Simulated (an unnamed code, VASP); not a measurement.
Ni in VASP and in the unnamed code

```
Ni
1.0
    -1.75038    1.44158    1.28443
     1.44158   -1.75038    1.28443
     3.29442    3.29442   -1.85000
Ni
2
Direct
  0.95849 0.04151 0.00000
  0.79151 0.20849 0.50000
```

Alike in both runs: task single point; functional RPBE; k mesh 18 × 18 × 9; occupations fermi-dirac, width 0.05 eV; collinear spin.

|  | VASP | unnamed code |
| --- | --- | --- |
| version | VASP 6.6.1 | unnamed code |
| potentials or method | VASP PAW PBE potentials, release 64 (Ni) | plane waves (420 eV) with PAW, scalar-relativistic |
| plane-wave cutoff (eV) | 520 | 420 |
| valence electrons in the cell | 20 | 36 |

|  | VASP | unnamed code | unnamed code less VASP |
| --- | --- | --- | --- |
| pressure (GPa) | -14.8 | -15.1 | -0.33 |
| traceless stress, the component that is largest in VASP (GPa) | -0.08 | -0.13 | -0.049 |
| net moment per atom (μB) | 0.67 | 0.70 | +0.030 |
| size of the moment on the site where the two differ most (μB) | 0.70 | 0.75 | +0.050 |

VASP's potentials were made for PBE, not for RPBE. Site moments also hang on the region over which each program counts them. VASP's potentials hold 20 valence electrons a cell and the unnamed code's 36, so a difference there can come from the potentials and not from the codes.
